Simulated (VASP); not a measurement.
In2GaAs3:

```
In Ga As
1.0
     2.88394    1.66504    5.50931
    -2.88394    1.66504    5.50931
     0.00000   -3.33008    5.50931
In Ga As
2 1 3
Direct
  0.81585 0.81585 0.81585
  0.18415 0.18415 0.18415
  0.00000 0.00000 0.00000
  0.50000 0.50000 0.00000
  0.00000 0.50000 0.50000
  0.50000 0.00000 0.50000
```

The cell was generated, and may not be a known phase.

| Item | Value |
| --- | --- |
| Program | VASP 6.6.1 |
| Task | relaxation of cell and atoms |
| Functional | PBE |
| Potentials or basis | VASP PAW PBE potentials, release 64 (In_d, Ga_d, As) |
| Cutoff | 500 eV |
| k mesh | 6 × 6 × 6 |
| Occupations | gaussian, width 0.1 eV |
| Spin | no spin polarisation |

At the start: pressure -1.1 GPa; volume 26.46 Å³/atom.

How do energy, volume and symmetry change on relaxing?

Over 4 steps the energy falls by 2.8 meV/atom and the volume is 25.82 Å³/atom (-2.4 %); space group R-3m (No. 166, to 0.1 Å) before and after.

Step by step:
| step | energy change (eV) | largest force (eV/Å) | pressure (GPa) | volume (Å³) |
| --- | --- | --- | --- | --- |
| 1 | 0.0000 | 0.1220 | -1.11 | 158.73 |
| 2 | -0.0164 | 0.0223 | 0.12 | 154.57 |
| 3 | -0.0164 | 0.0271 | 0.06 | 154.75 |
| 4 | -0.0169 | 0.0313 | 0.05 | 154.90 |

Final structure:
```
In Ga As
1.0
     2.85239    1.64683    5.49597
    -2.85239    1.64683    5.49597
     0.00000   -3.29365    5.49597
In Ga As
2 1 3
Direct
  0.81542 0.81542 0.81542
  0.18458 0.18458 0.18458
  0.00000 0.00000 0.00000
  0.50000 0.50000 0.00000
  0.00000 0.50000 0.50000
  0.50000 0.00000 0.50000
```

The PBE cell relaxation behind this (6 atoms in its input) took 17 min (wall time) on one MPI rank of Intel Xeon 8259CL. Command: `mpirun -np 1 vasp_std > vasp.out`. The host was shared, so the time is rough.
